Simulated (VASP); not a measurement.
# Ta in VASP: a series of runs

The runs below take Ta through single point, with PBE.

Program: VASP 6.6.1. These are calculated values, not measurements. Logs are shortened: lines on timing, memory, paths and dates and some standing lists are left out, and cuts for length are marked.

### 1 The cell of the first run

The cell holds a wire or tube with vacuum around it, 2 atoms: a = 10.200 Å, b = 9.300 Å, c = 2.747 Å, α = 90.00°, β = 90.00°, γ = 90.00°.

### 2 Single point, PBE, collinear spin

INCAR

```
SYSTEM = Ta
PREC = Accurate
ENCUT = 520
EDIFF = 1E-7
ISMEAR = 0
SIGMA = 0.05
LREAL = .False.
LASPH = .True.
NELM = 150
ALGO = Normal
ISIF = 2
LWAVE = .False.
LCHARG = .False.
ISPIN = 2
MAGMOM = 1.5 1.5
LORBIT = 11
LMAXMIX = 4
GGA = PE
NBANDS = 22
```

KPOINTS

```
regular mesh
0
Gamma
  1 1 14
  0 0 0
```

POSCAR

```
Ta
1.0
   10.2000000000      0.0000000000      0.0000000000
    0.0000000000      9.3000000000      0.0000000000
    0.0000000000      0.0000000000      2.7467071917
Ta
2
Direct
    0.3972440169      0.5000000000      0.0000000000
    0.6027559831      0.5000000000      0.5000000000
```

Potentials or basis: VASP PAW PBE potentials, release 64 (Ta_pv).

Run with:

```bash
$ cat potpaw_PBE.64/Ta_pv/POTCAR > POTCAR
$ mpirun -np 1 vasp_std > vasp.out
```

OUTCAR:

```text
SYSTEM = Ta
   PREC = Accurate
   ENCUT = 520
   EDIFF = 1E-7
   ISMEAR = 0
   LREAL = .False.
   LASPH = .True.
   NELM = 150
   ISIF = 2
   ISPIN = 2
   LORBIT = 11
   GGA = PE

 ion  position               nearest neighbor table
   1  0.397  0.500  0.000-   2 2.51   2 2.51
   2  0.603  0.500  0.500-   1 2.51   1 2.51

  LATTYP: Found a simple orthorhombic cell.
 ALAT       =     2.7467071917
 B/A-ratio  =     3.3858723741
 C/A-ratio  =     3.7135374425

  Lattice vectors:

 A1 = (   0.0000000000,   0.0000000000,  -2.7467071917)
 A2 = (   0.0000000000,   9.3000000000,   0.0000000000)
 A3 = (  10.2000000000,   0.0000000000,   0.0000000000)

Analysis of symmetry for initial positions (statically):
=====================================================================
 Subroutine PRICEL returns:
 Original cell was already a primitive cell.

 Routine SETGRP: Setting up the symmetry group for a
 simple orthorhombic supercell.

 Subroutine GETGRP returns: Found  8 space group operations
 (whereof  4 operations were pure point group operations)
 out of a pool of  8 trial point group operations.

The static configuration has the point symmetry C_2v.
 The point group associated with its full space group is D_2h.

Analysis of symmetry for dynamics (positions and initial velocities):
=====================================================================
 Subroutine PRICEL returns:
 Original cell was already a primitive cell.

 Routine SETGRP: Setting up the symmetry group for a
 simple orthorhombic supercell.

 Subroutine GETGRP returns: Found  8 space group operations
 (whereof  4 operations were pure point group operations)
 out of a pool of  8 trial point group operations.

The dynamic configuration has the point symmetry C_2v.
 The point group associated with its full space group is D_2h.

Analysis of structural, dynamic, and magnetic symmetry:
=====================================================================
 Subroutine PRICEL returns:
 Original cell was already a primitive cell.

 Routine SETGRP: Setting up the symmetry group for a
 simple orthorhombic supercell.

 Subroutine GETGRP returns: Found  8 space group operations
 (whereof  4 operations were pure point group operations)
 out of a pool of  8 trial point group operations.

The overall configuration has the point symmetry C_2v.
 The point group associated with its full space group is D_2h.

[... 99 lines left out ...]
   IMIX   =      4    mixing-type and parameters
     AMIX     =   0.40;   BMIX     =  1.00
     AMIX_MAG =   1.60;   BMIX_MAG =  1.00
  volume/ion in A,a.u.               =     130.28       879.15
  Fermi-wavevector in a.u.,A,eV,Ry     =   0.718209  1.357217  7.018205  0.515824
  Thomas-Fermi vector in A             =   1.807087
   LORBIT       =     11    0 simple, 1 ext, 2 COOP (PROOUT), +10 PAW based schemes
   GGA     = PE    functional components
   LHFCALC =     F    Hartree Fock is set to
   AEXX    =    0.0000 exact exchange contribution
   IVDW    =     0    specifies the selected vdW correction
   LEPSILON=     F    determine dielectric tensor
   LRPA    =     F    only Hartree local field effects (RPA)
 spin polarized calculation
 Gauss-broadening in eV      SIGMA  =   0.05
  energy-cutoff  :      520.00
  volume of cell :      260.55
 maximum number of plane-waves:      7062
 NGX is ok and might be reduce to    80

 number of electron      21.9999998 magnetization       0.0001339

 Free energy of the ion-electron system (eV)
  ---------------------------------------------------
  ext. energy  EPLUGINS =         0.00000000
  ---------------------------------------------------
  free energy    TOTEN  =       -17.25654846 eV

  energy without entropy =      -17.25177844  energy(sigma->0) =      -17.25416345

 E-fermi :  -2.5534     XC(G=0):  -3.5136

 val. band max:       -2.5563624396   @ k =   0.0000   0.0000   0.2143
 cond. band min:      -1.9584441872   @ k =   0.0000   0.0000   0.0000
 fundamental gap:      0.5979182524
 Fermi energy:        -2.5534207625

 spin component 1

 k-point     1 :       0.0000    0.0000    0.0000
  band No.  band energies     occupation
      1     -37.7212      1.00000
      2     -37.0843      1.00000
      3     -36.7946      1.00000
      4     -36.4871      1.00000
      5     -36.1853      1.00000
      6     -35.9762      1.00000
[... 189 lines left out ...]
     21       5.2681      0.00000
     22       5.2681      0.00000
 Fermi energy:        -2.5534207625

 spin component 2

 k-point     1 :       0.0000    0.0000    0.0000
  band No.  band energies     occupation
      1     -37.7211      1.00000
      2     -37.0842      1.00000
      3     -36.7946      1.00000
      4     -36.4871      1.00000
      5     -36.1853      1.00000
      6     -35.9762      1.00000
[... 189 lines left out ...]
     21       5.2681      0.00000
     22       5.2681      0.00000

------------------------ aborting loop because EDIFF is reached ----------------------------------------

  FORCE on cell =-STRESS in cart. coord.  units (eV):
  Direction    XX          YY          ZZ          XY          YZ          ZX
  --------------------------------------------------------------------------------------
  -------------------------------------------------------------------------------------
  Total        0.2611926     -0.0858896      0.0511131      0.0000000      0.0000000      0.0000000
  in kB        1.6061124     -0.5281482      0.3143021      0.0000000      0.0000000      0.0000000
  external PRESSURE =       0.4640888 kB  Pullay stress =       0.0000000 kB

 VOLUME and BASIS-vectors are now :
 -----------------------------------------------------------------------------
  energy-cutoff  :      520.00
  volume of cell :      260.55
      direct lattice vectors                 reciprocal lattice vectors
    10.200000000  0.000000000  0.000000000     0.098039216  0.000000000  0.000000000
     0.000000000  9.300000000  0.000000000     0.000000000  0.107526882  0.000000000
     0.000000000  0.000000000  2.746707192     0.000000000  0.000000000  0.364072298

 POSITION                                       TOTAL-FORCE (eV/Angst)
 -----------------------------------------------------------------------------------
      4.05189      4.65000      0.00000        -0.029289      0.000000      0.000000
      6.14811      4.65000      1.37335         0.029289      0.000000      0.000000
 -----------------------------------------------------------------------------------
    total drift:                               -0.000000      0.000000      0.000000

  FREE ENERGIE OF THE ION-ELECTRON SYSTEM (eV)
  ---------------------------------------------------
  free  energy   TOTEN  =       -17.2565484633 eV

  energy  without entropy=      -17.2517784427  energy(sigma->0) =      -17.25416345

 total charge

# of ion       s       p       d       tot
------------------------------------------
    1        0.444   6.041   2.504   8.989
    2        0.444   6.041   2.504   8.989
--------------------------------------------------
tot          0.888  12.082   5.008  17.978

 magnetization (x)

# of ion       s       p       d       tot
------------------------------------------
    1        0.000   0.000   0.000   0.000
    2        0.000   0.000   0.000   0.000
--------------------------------------------------
tot          0.000   0.000   0.000   0.000
```

stdout:

```text
POSCAR found type information on POSCAR Ta
 POSCAR found :  1 types and       2 ions
 scaLAPACK will be used
 LDA part: xc-table for (Slater+PW92), standard interpolation
 POSCAR, INCAR and KPOINTS ok, starting setup
 FFT: planning ... GRIDC
 FFT: planning ... GRID_SOFT
 FFT: planning ... GRID
 WAVECAR not read
 entering main loop
```

Run time: 88 s. Hardware: 1 thread of Intel Xeon 6975P-C (Granite Rapids), shared host; peak memory 0.42 GiB.

Results:

```
Free energy                                           : -17.2565 eV
Largest force                                         : 0.029 eV/Å
Band gap on the k mesh                                : zero (filled and empty bands overlap)
Net moment                                            : 0.00 μB per cell
Valence electrons inside the program's atomic spheres : Ta 8.99
```

Forces in eV/Å, atoms in the order of the input:
```
Ta  -0.029  0.000  0.000
Ta   0.029  0.000  0.000
```

Levels at points of the mesh, in eV from the Fermi level:
Spin up:
```
           k point  band 7  band 8  band 9  band 10  band 11  band 12  band 13  band 14  band 15  band 16
(0.00, 0.00, 0.00)   -4.92   -4.04   -1.45    -0.96    -0.43     0.60     1.15     1.20     1.31     1.57
(0.00, 0.00, 0.50)   -2.45   -2.45   -1.80    -1.80     1.34     1.34     2.16     2.16     2.49     2.49
```
Spin down:
| k point | band 8 | band 9 | band 10 | band 11 | band 12 | band 13 | band 14 | band 15 |
| --- | --- | --- | --- | --- | --- | --- | --- | --- |
| (0.00, 0.00, 0.00) | -4.04 | -1.45 | -0.96 | -0.43 | 0.60 | 1.15 | 1.20 | 1.31 |
| (0.00, 0.00, 0.50) | -2.45 | -1.80 | -1.80 | 1.34 | 1.34 | 2.16 | 2.16 | 2.49 |

Caveat: spin-orbit coupling is left out, which moves the levels of the heavy elements.

### 3 Single point, PBE, collinear spin

This run uses another cell than the first one.

INCAR

```
SYSTEM = Ta
  PREC = Accurate
  ENCUT = 520
  EDIFF = 1E-6
  ISMEAR = 0
  SIGMA = 0.05
  LREAL = .FALSE.
  LASPH = .TRUE.
  NELM = 150
  ALGO = Normal
  ISIF = 2
  LWAVE = .FALSE.
  LCHARG = .FALSE.
  ISPIN = 2
  MAGMOM = 1.5 1.5
  LORBIT = 11
  LMAXMIX = 4
  GGA = PE
  NBANDS = 22
```

KPOINTS

```
regular mesh
0
G
  1 1 23
  0 0 0
```

POSCAR

```
Ta
1.0
   11.3000000000      0.0000000000      0.0000000000
    0.0000000000      9.3000000000      0.0000000000
    0.0000000000      0.0000000000      2.7419449560
Ta
2
Direct
    0.3969882092      0.5000000000      0.0000000000
    0.6030117908      0.5000000000      0.5000000000
```

Potentials or basis: VASP PAW PBE potentials, release 64 (Ta_pv).

Run with:

```bash
$ cat potpaw_PBE.64/Ta_pv/POTCAR > POTCAR
$ mpirun -np 1 vasp_std > vasp.out
```

It took 2 min on 1 thread of Intel Xeon 6975P-C (Granite Rapids), shared host; peak memory 0.47 GiB.

Results (log left out):

```
Free energy                                           : -16.9275 eV
Largest force                                         : 2.110 eV/Å
Net moment                                            : 0.30 μB per cell
Site moments                                          : Ta +0.10 μB
Valence electrons inside the program's atomic spheres : Ta 8.82
```

Forces on the atoms (eV/Å):
```
Ta   2.110  0.000  0.000
Ta  -2.110  0.000  0.000
```

Levels at points of the mesh, in eV from the Fermi level:
Spin up:
```
           k point  band 9  band 10  band 11  band 12  band 13  band 14
(0.00, 0.00, 0.00)   -1.42    -0.99    -0.63    -0.19     0.82     0.97
```
Spin down:
```tsv
k point	band 7	band 8	band 9	band 10	band 11	band 12	band 13	band 14	band 15	band 16
(0.00, 0.00, 0.00)	-5.05	-3.80	-1.39	-0.95	-0.52	0.02	0.89	1.06	1.08	1.80
```

Caveat: a moment this small can come from the mesh or the smearing; spin-orbit coupling is left out, which moves the levels of the heavy elements.

The gap in the log of VASP goes by the Fermi energy; the results here count the filled bands.